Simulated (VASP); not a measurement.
Wanted: the native input for a VASP 6.6.1 run.

```yaml
Task: single point
Functional: PBEsol
Potentials_or_basis: VASP PAW PBE potentials, release 64 (Fe, Ni)
Cutoff: 600 eV
k_mesh: 9 × 9 × 4
Occupations: fermi-dirac, width 0.05 eV
Spin: collinear spin, ferromagnetic start
Starting_moments: "[2.4, 2.4, 1.0] μB"
Dipole_correction: no
Further_INCAR_settings: ALGO = Normal; EDIFF = 1e-06; NBANDS = 24
```

The structure of Fe2Ni lies in POSCAR:

```
Fe2Ni
1.0
    2.5176900000      0.0000000000      0.0000000000
   -1.2588400000      2.1803800000      0.0000000000
    0.0000000000      0.0000000000      6.2665800000
Fe Ni
2 1
Direct
    0.3333333333      0.6666666667      0.6714800000
    0.6666666667      0.3333333333      0.3285200000
    0.0000000000      0.0000000000      0.0000000000
```

The input as run:

INCAR

```
SYSTEM = Fe2Ni
ALGO     = Normal         ! electronic algorithm
EDIFF    = 1E-6           ! SCF threshold, eV
ENCUT    = 600            ! plane-wave cutoff, eV
GGA      = PS             ! functional
GGA_COMPAT= .FALSE.      
ISIF     = 2              ! what is computed and relaxed
ISMEAR   = -1             ! smearing method
ISPIN    = 2              ! spin polarisation
LASPH    = .TRUE.         ! aspherical terms in the spheres
LCHARG   = .TRUE.         ! write CHGCAR
LELF     = .TRUE.         ! ELF
LMAXMIX  = 4              ! l up to which the mixer works
LORBIT   = 11             ! projections on sites
LREAL    = .FALSE.        ! projectors in reciprocal space
LVHAR    = .TRUE.       
LWAVE    = .FALSE.        ! write WAVECAR
MAGMOM   = 2.4 2.4 1      ! initial moments
NBANDS   = 24             ! bands
NELM     = 200            ! most SCF steps
PREC     = Accurate       ! precision mode
SIGMA    = 0.05           ! smearing width, eV
```

KPOINTS

```
k-points
0
G
  9 9 4
  0 0 0
```

Potentials or basis: VASP PAW PBE potentials, release 64 (Fe, Ni).

Command:

```console
$ cat potpaw_PBE.64/Fe/POTCAR potpaw_PBE.64/Ni/POTCAR > POTCAR
$ mpirun -np 1 vasp_std > vasp.out
```

It gave:

The pressure is -8.9 GPa. The largest force is 0.060 eV/Å and the net moment is 5.65 μB per cell. The site moments are Fe +2.47; Ni +0.68 μB. The valence electrons inside the program's atomic spheres are Fe 7.20; Ni 9.32.

Caveat: the cell stands under tension; the PAW data sets were made with another functional, which shifts forces and pressure a little.

It took 3 min on 1 thread of Intel Xeon 8481C (shared host), peak memory 0.21 GiB.
